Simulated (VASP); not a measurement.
Set up this calculation in VASP 6.6.1, as the native input.

- Task: single point
- Functional: PBE
- Potentials or basis: VASP PAW PBE potentials, release 64 (Si, H, C)
- Cutoff: 600 eV
- k mesh: 6 × 6 × 4
- Occupations: gaussian, width 0.1 eV
- Spin: collinear spin
- Starting moments: [0.0, 0.0, 0.0, 0.0, 1.0, 1.0] μB
- Dipole correction: no
- Further INCAR settings: ALGO = Normal; EDIFF = 1e-06; NBANDS = 22

The structure of SiHC lies in POSCAR:

```
SiHC
1.0
    3.2608354200      0.0000000000      0.0000000000
    0.0000000000      3.2608354200      0.0000000000
    0.0000000000      0.0000000000      6.2346320100
Si H C
2 2 2
Direct
    0.0000000000      0.0000000000      0.7500000000
    0.0000000000      0.0000000000      0.2500000000
    0.5000000000      0.5000000000      0.0000000000
    0.5000000000      0.5000000000      0.5000000000
    0.5000000000      0.0000000000      0.5000000000
    0.0000000000      0.5000000000      0.0000000000
```

The cell was generated, and may not be a known phase.

These files were run (other wordings do the same):

INCAR

```
SYSTEM = SiHC
PREC = Accurate ; ENCUT = 600
EDIFF = 1E-6 ; ISMEAR = 0
SIGMA = 0.1 ; LREAL = .False.
LASPH = .True. ; NELM = 200
ALGO = Normal ; ISIF = 2
LWAVE = .False. ; LCHARG = .True.
ISPIN = 2 ; MAGMOM = 0 0 0 0 1 1
LORBIT = 11 ; GGA = PE
LELF = .True. ; LVHAR = .True.
NBANDS = 22 ; GGA_COMPAT = .False.
```

KPOINTS

```
regular mesh
0
Gamma
  6 6 4
  0 0 0
```

Potentials or basis: VASP PAW PBE potentials, release 64 (Si, H, C).

Launch:

```console
$ cat potpaw_PBE.64/Si/POTCAR potpaw_PBE.64/H/POTCAR potpaw_PBE.64/C/POTCAR > POTCAR
$ mpirun -np 1 vasp_std > vasp.out
```

It gave:

```json
{
 "Pressure": "-23.9 GPa",
 "Band gap on the k mesh": "zero (filled and empty bands overlap)",
 "Net moment": "0.00 μB per cell",
 "Valence electrons inside the program's atomic spheres": "Si 1.47; H 0.42; C 2.19"
}
```

Caveat: the stress differs along the axes, from -30 to -21 GPa.

Run time: 2.2 min on 1 thread of Intel Xeon 8481C, with other jobs on the host, peak memory 0.26 GiB.
